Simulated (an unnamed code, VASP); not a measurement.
# HfO2: VASP beside the unnamed code

```
CELL_PARAMETERS angstrom
5.00743 0.00000 0.00000
0.00000 5.25061 0.00000
0.00000 0.00000 4.95874
ATOMIC_POSITIONS crystal
Hf 0.26568 0.28186 0.72815
Hf 0.76568 0.21814 0.27185
Hf 0.73432 0.71814 0.72815
Hf 0.23432 0.78186 0.27185
O 0.50000 0.50000 0.43403
O 0.00000 0.00000 0.56597
O 0.50000 0.00000 0.53255
O 0.00000 0.50000 0.46745
O 0.28256 0.64469 0.89869
O 0.78256 0.85531 0.10131
O 0.71744 0.35531 0.89869
O 0.21744 0.14469 0.10131
```

Alike in both runs: task single point; functional PBE; k mesh 6 × 6 × 6; occupations fermi-dirac, width 0.02 eV; no spin polarisation.

|  | VASP | unnamed code |
| --- | --- | --- |
| version | VASP 6.6.1 | unnamed code |
| potentials or method | VASP PAW PBE potentials, release 64 (Hf_pv, O) | plane waves, PAW |
| plane-wave cutoff (eV) | 520 | 420 |
| valence electrons in the cell | 88 | 152 |

```tsv
	VASP	unnamed code	unnamed code less VASP
gap on the k mesh at the Fermi level (eV)	4.12	4.16	+0.031
pressure (GPa)	2.7	6.0	+3.28
traceless stress, the component that is largest in VASP (GPa)	0.22	0.31	+0.094
rms of the force components (eV/Å)	0.019	0.039	+0.0197
```

Atom by atom the forces differ by 0.039 eV/Å (rms over components). VASP's potentials hold 88 valence electrons a cell and the unnamed code's 152, so a difference there can come from the potentials and not from the codes.

Spin-orbit coupling is off throughout.

Cost of the runs:

|  | VASP | unnamed code |
| --- | --- | --- |
| wall time | not given | 18 s |
| run on | 2 cores (one MPI rank each) | 2 threads |
| processor | Intel Xeon Platinum 8259CL (Skylake/Cascade Lake) | AMD EPYC 7R13 (Zen 3) |
| GPUs | none | 1 NVIDIA H100 GPU |
| launch command | `mpirun -np 2 vasp_std > vasp.out` | not recorded |

Each run was timed once on a shared host, so it is rough. A time includes anything else that the run computed. The unnamed code was a development build.
